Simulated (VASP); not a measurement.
# NbCd3 (Pmm2) in VASP: single point with PBE

Aim: the single point of NbCd3 with PBE.

All numbers are computed with VASP 6.6.1; they aren't measurements. Logs are shortened: lines on timing, memory, paths and dates and some standing lists are left out, and cuts for length are marked.

**1. The cell of the first run**

The structure is orthorhombic, space group Pmm2 (No. 25). Conventional cell: a = 4.215 Å, b = 4.215 Å, c = 4.215 Å, α = 90.00°, β = 90.00°, γ = 90.00°. Within 3.7 Å of Nb (site symmetry mm2) lie 12 Cd at 2.84 to 3.13 Å. Cd (site symmetry mm2) has 4 Nb at 2.84 to 3.13 Å and 8 Cd at 2.84 to 3.13 Å within 3.7 Å. Within 3.9 Å of Cd (site symmetry mm2) lie 4 Nb at 2.98 Å and 8 Cd at 2.98 to 2.99 Å. Within 3.7 Å of Cd (site symmetry mm2) lie 8 Cd at 2.84 to 3.13 Å and 4 Nb at 2.98 Å.

**2. Single point, PBE**

INCAR

```
SYSTEM = NbCd3
  PREC = Accurate
  ENCUT = 500
  EDIFF = 1E-6
  ISMEAR = -1
  SIGMA = 0.1
  LREAL = .FALSE.
  LASPH = .TRUE.
  NELM = 120
  ALGO = Normal
  ISIF = 2
  LWAVE = .FALSE.
  LCHARG = .FALSE.
  GGA = PE
  NBANDS = 32
  GGA_COMPAT = .FALSE.
```

KPOINTS

```
regular mesh
0
G
  5 5 5
  0 0 0
```

POSCAR

```
NbCd3
1.0
    4.2150000000      0.0000000000      0.0000000000
    0.0000000000      4.2150000000      0.0000000000
    0.0000000000      0.0000000000      4.2150000000
Nb Cd
1 3
Direct
    0.0000000000      0.0000000000      0.0000000000
    0.0000000000      0.5000000000      0.5474495848
    0.5000000000      0.0000000000      0.5000000000
    0.5000000000      0.5000000000      0.0000000000
```

Potentials or basis: VASP PAW PBE potentials, release 64 (Nb_sv, Cd).

On the command line:

```sh
$ cat potpaw_PBE.64/Nb_sv/POTCAR potpaw_PBE.64/Cd/POTCAR > POTCAR
$ mpirun -np 1 vasp_std > vasp.out
```

OUTCAR:

```text
SYSTEM = NbCd3
   PREC = Accurate
   ENCUT = 500
   EDIFF = 1E-6
   ISMEAR = -1
   LREAL = .FALSE.
   LASPH = .TRUE.
   NELM = 120
   ISIF = 2
   GGA = PE

 ion  position               nearest neighbor table
   1  0.000  0.000  0.000-   2 2.84   2 2.84   4 2.98   3 2.98   3 2.98   4 2.98   3 2.98   4 2.98
                             3 2.98   4 2.98   2 3.13   2 3.13
   2  0.000  0.500  0.547-   1 2.84   4 2.84   1 2.84   4 2.84   3 2.99   3 2.99   3 2.99   3 2.99
                             1 3.13   4 3.13   4 3.13   1 3.13
   3  0.500  0.000  0.500-   1 2.98   4 2.98   1 2.98   4 2.98   4 2.98   4 2.98   1 2.98   1 2.98
                             2 2.99   2 2.99   2 2.99   2 2.99
   4  0.500  0.500  0.000-   2 2.84   2 2.84   3 2.98   3 2.98   1 2.98   3 2.98   3 2.98   1 2.98
                             1 2.98   1 2.98   2 3.13   2 3.13

  LATTYP: Found a simple cubic cell.
 ALAT       =     4.2150000000

  Lattice vectors:

 A1 = (   4.2150000000,   0.0000000000,   0.0000000000)
 A2 = (   0.0000000000,   4.2150000000,   0.0000000000)
 A3 = (   0.0000000000,   0.0000000000,   4.2150000000)

Analysis of symmetry for initial positions (statically):
=====================================================================
 Subroutine PRICEL returns:
 Original cell was already a primitive cell.

 Routine SETGRP: Setting up the symmetry group for a
 simple cubic supercell.

 Subroutine GETGRP returns: Found  4 space group operations
 (whereof  4 operations were pure point group operations)
 out of a pool of 48 trial point group operations.

The static configuration has the point symmetry C_2v.

Analysis of symmetry for dynamics (positions and initial velocities):
=====================================================================
 Subroutine PRICEL returns:
 Original cell was already a primitive cell.

 Routine SETGRP: Setting up the symmetry group for a
 simple cubic supercell.

 Subroutine GETGRP returns: Found  4 space group operations
 (whereof  4 operations were pure point group operations)
 out of a pool of 48 trial point group operations.

The dynamic configuration has the point symmetry C_2v.

 Subroutine INISYM returns: Found  4 space group operations
 (whereof  4 operations are pure point group operations),
 and found     1 'primitive' translations

----------------------------------------------------------------------------------------

                                     Primitive cell

  volume of cell :      74.8846

  direct lattice vectors                    reciprocal lattice vectors
     4.215000000  0.000000000  0.000000000     0.237247924  0.000000000  0.000000000
     0.000000000  4.215000000  0.000000000     0.000000000  0.237247924  0.000000000
     0.000000000  0.000000000  4.215000000     0.000000000  0.000000000  0.237247924

  length of vectors
     4.215000000  4.215000000  4.215000000     0.237247924  0.237247924  0.237247924

  position of ions in fractional coordinates (direct lattice)
     0.000000000  0.000000000  0.000000000
     0.000000000  0.500000000  0.547449585
     0.500000000  0.000000000  0.500000000
     0.500000000  0.500000000  0.000000000

  ion indices of the primitive-cell ions
   primitive index   ion index
                 1           1
                 2           2
                 3           3
                 4           4

----------------------------------------------------------------------------------------

 KPOINTS: regular mesh

Automatic generation of k-mesh.
 Grid dimensions read from file:
 generate k-points for:    5    5    5

 Generating k-lattice:

  Cartesian coordinates                     Fractional coordinates (reciprocal lattice)
     0.047449585  0.000000000  0.000000000     0.200000000  0.000000000  0.000000000
     0.000000000  0.047449585  0.000000000     0.000000000  0.200000000  0.000000000
     0.000000000  0.000000000  0.047449585     0.000000000  0.000000000  0.200000000

  Length of vectors
     0.047449585  0.047449585  0.047449585

  Shift w.r.t. Gamma in fractional coordinates (k-lattice)
     0.000000000  0.000000000  0.000000000

 Subroutine IBZKPT returns following result:
 ===========================================

 Found     27 irreducible k-points:

 Following reciprocal coordinates:
            Coordinates               Weight
  0.000000  0.000000  0.000000      1.000000
  0.200000  0.000000  0.000000      2.000000
  0.000000  0.200000  0.000000      2.000000
  0.000000  0.000000  0.200000      2.000000
  0.400000  0.000000  0.000000      2.000000
  0.000000  0.400000  0.000000      2.000000
[... 16 lines left out ...]
  0.200000  0.200000  0.400000      8.000000
  0.400000  0.400000  0.200000      8.000000
 [... further k-points ...]
   k-points           NKPTS =     27   k-points in BZ     NKDIM =     27   number of bands    NBANDS=     32
   number of dos      NEDOS =    301   number of ions     NIONS =      4
   total plane-waves  NPLWV =  32768
   dimension x,y,z NGX =    32 NGY =   32 NGZ =   32
   dimension x,y,z NGXF=    64 NGYF=   64 NGZF=   64
   ions per type =               1   3
   NGX,Y,Z   is equivalent  to a cutoff of  12.62, 12.62, 12.62 a.u.
   NGXF,Y,Z  is equivalent  to a cutoff of  25.24, 25.24, 25.24 a.u.
 SYSTEM =  NbCd3
   PREC   = accura    normal or accurate (medium, high low for compatibility)
   ISTART =      0    job   : 0-new  1-cont  2-samecut
   ICHARG =      2    charge: 1-file 2-atom 10-const
   ISPIN  =      1    spin polarized calculation?
   LNONCOLLINEAR =      F non collinear calculations
   LSORBIT =      F    spin-orbit coupling
   LASPH  =      T    aspherical Exc in radial PAW
   ENCUT  =  500.0 eV  36.75 Ry    6.06 a.u.   7.68  7.68  7.68*2*pi/ulx,y,z
   NELM   =    120;   NELMIN=  2; NELMDL= -5     # of ELM steps
   EDIFF  = 0.1E-05   stopping-criterion for ELM
   LREAL  =      F    real-space projection
   EDIFFG = 0.1E-04   stopping-criterion for IOM
   NSW    =      0    number of steps for IOM
   IBRION =     -1    ionic relax: 0-MD 1-quasi-New 2-CG
   NFREE  =      0    steps in history (QN), initial steepest desc. (CG)
   ISIF   =      2    stress and relaxation
   ISYM   =      2    0-nonsym 1-usesym 2-fastsym
   POTIM  = 0.5000    time-step for ionic-motion
   TEBEG  =    0.0;   TEEND  =   0.0 temperature during run
   PSTRESS=    0.0 pullay stress
   NELECT =      49.0000    total number of electrons
   NUPDOWN=      -1.0000    fix difference up-down
   EMIN   =  10.00;   EMAX   =-10.00  energy-range for DOS
   EFERMI =   0.00;   METHOD = LEGACY
   ISMEAR =    -1;   SIGMA  =   0.10  broadening in eV -4-tet -1-fermi 0-gaus
   EFERMI_NEDOS =   21; number of points for ismear=-14 and -15
   IALGO  =     38    algorithm
   IMIX   =      4    mixing-type and parameters
     AMIX     =   0.40;   BMIX     =  1.00
     AMIX_MAG =   1.60;   BMIX_MAG =  1.00
  volume/ion in A,a.u.               =      18.72       126.34
  Fermi-wavevector in a.u.,A,eV,Ry     =   1.421268  2.685807 27.483802  2.020002
  Thomas-Fermi vector in A             =   2.542096
   LORBIT       =      0    0 simple, 1 ext, 2 COOP (PROOUT), +10 PAW based schemes
   GGA     = PE    functional components
   LHFCALC =     F    Hartree Fock is set to
   AEXX    =    0.0000 exact exchange contribution
   IVDW    =     0    specifies the selected vdW correction
   LEPSILON=     F    determine dielectric tensor
   LRPA    =     F    only Hartree local field effects (RPA)
 non-spin polarized calculation
  energy-cutoff  :      500.00
  volume of cell :       74.88
 maximum number of plane-waves:      1935
   NGX = 15   NGY = 15   NGZ = 15

 number of electron      49.0000040 magnetization

 Free energy of the ion-electron system (eV)
  ---------------------------------------------------
  ext. energy  EPLUGINS =         0.00000000
  ---------------------------------------------------
  free energy    TOTEN  =       -11.63881537 eV

  energy without entropy =      -11.56086457  energy(sigma->0) =      -11.59983997

 E-fermi :   5.1915     XC(G=0): -11.9483

 val. band max:        5.1734124313   @ k =   0.2000   0.2000   0.2000
 cond. band min:       5.4688279846   @ k =   0.0000   0.0000   0.0000
 fundamental gap:      0.2954155533
 Fermi energy:         5.1915200298

 k-point     1 :       0.0000    0.0000    0.0000
  band No.  band energies     occupation
      1     -49.5987      2.00000
      2     -25.6788      2.00000
      3     -25.6732      2.00000
      4     -25.6642      2.00000
      5      -4.4734      2.00000
      6      -4.2695      2.00000
[... 24 lines left out ...]
     31      11.2352      0.00000
     32      12.9675      0.00000

 k-point     2 :       0.2000    0.0000    0.0000
  band No.  band energies     occupation
      1     -49.5984      2.00000
      2     -25.6792      2.00000
      3     -25.6736      2.00000
      4     -25.6723      2.00000
      5      -4.3449      2.00000
      6      -4.2102      2.00000
[... 24 lines left out ...]
     31      12.9342      0.00000
     32      12.9612      0.00000

 k-point     3 :       0.0000    0.2000    0.0000
  band No.  band energies     occupation
      1     -49.5984      2.00000
      2     -25.6869      2.00000
      3     -25.6735      2.00000
      4     -25.6646      2.00000
      5      -4.3407      2.00000
      6      -4.2258      2.00000
[... 24 lines left out ...]
     31      12.8933      0.00000
     32      12.9314      0.00000

 k-point     4 :       0.0000    0.0000    0.2000
  band No.  band energies     occupation
      1     -49.5984      2.00000
      2     -25.6812      2.00000
      3     -25.6792      2.00000
      4     -25.6645      2.00000
      5      -4.3363      2.00000
      6      -4.1906      2.00000
[... 654 lines left out ...]
     31      12.2857      0.00000
     32      13.3390      0.00000

 k-point    23 :       0.2000    0.2000    0.4000
  band No.  band energies     occupation
      1     -49.5976      2.00000
      2     -25.6918      2.00000
      3     -25.6859      2.00000
      4     -25.6712      2.00000
      5      -4.0649      2.00000
      6      -3.8688      2.00000
[... 24 lines left out ...]
     31      12.4400      0.00000
     32      13.2270      0.00000

 k-point    24 :       0.4000    0.4000    0.2000
  band No.  band energies     occupation
      1     -49.5973      2.00000
      2     -25.6954      2.00000
      3     -25.6811      2.00000
      4     -25.6793      2.00000
      5      -4.0107      2.00000
      6      -3.8715      2.00000
[... 24 lines left out ...]
     31      10.6354      0.00000
     32      12.5248      0.00000

 [... further k-points ...]

------------------------ aborting loop because EDIFF is reached ----------------------------------------

  FORCE on cell =-STRESS in cart. coord.  units (eV):
  Direction    XX          YY          ZZ          XY          YZ          ZX
  --------------------------------------------------------------------------------------
  -------------------------------------------------------------------------------------
  Total        4.0843877      4.2266761      4.0714654      0.0000000      0.0000000      0.0000000
  in kB       87.3865915     90.4308915     87.1101171      0.0000000      0.0000000      0.0000000
  external PRESSURE =      88.3092000 kB  Pullay stress =       0.0000000 kB

 VOLUME and BASIS-vectors are now :
 -----------------------------------------------------------------------------
  energy-cutoff  :      500.00
  volume of cell :       74.88
      direct lattice vectors                 reciprocal lattice vectors
     4.215000000  0.000000000  0.000000000     0.237247924  0.000000000  0.000000000
     0.000000000  4.215000000  0.000000000     0.000000000  0.237247924  0.000000000
     0.000000000  0.000000000  4.215000000     0.000000000  0.000000000  0.237247924

 POSITION                                       TOTAL-FORCE (eV/Angst)
 -----------------------------------------------------------------------------------
      0.00000      0.00000      0.00000         0.000000      0.000000      0.920280
      0.00000      2.10750      2.30750         0.000000      0.000000     -1.341661
      2.10750      0.00000      2.10750         0.000000      0.000000     -0.187249
      2.10750      2.10750      0.00000         0.000000      0.000000      0.608629
 -----------------------------------------------------------------------------------
    total drift:                                0.000000     -0.000000     -0.000307

  FREE ENERGIE OF THE ION-ELECTRON SYSTEM (eV)
  ---------------------------------------------------
  free  energy   TOTEN  =       -11.6388153704 eV

  energy  without entropy=      -11.5608645682  energy(sigma->0) =      -11.59983997
```

It took 28 s on 1 thread of Intel Xeon (Emerald Rapids), shared host; peak memory 0.2 GiB.

What came out:

```
Free energy            : -11.6388 eV
Pressure               : 8.8 GPa
Largest force          : 1.342 eV/Å
Band gap on the k mesh : zero (an odd number of electrons rules out a gap without spin polarisation)
```

Forces on the atoms (eV/Å):
```
Nb   0.000  0.000  0.920
Cd   0.000  0.000 -1.342
Cd   0.000  0.000 -0.187
Cd   0.000  0.000  0.609
```

Caveat: the cell stands under pressure; forces of over 1 eV/Å act on the atoms, so gaps and moduli don't describe the material at rest.

The gap in the log of VASP goes by the Fermi energy; the results here count the filled bands.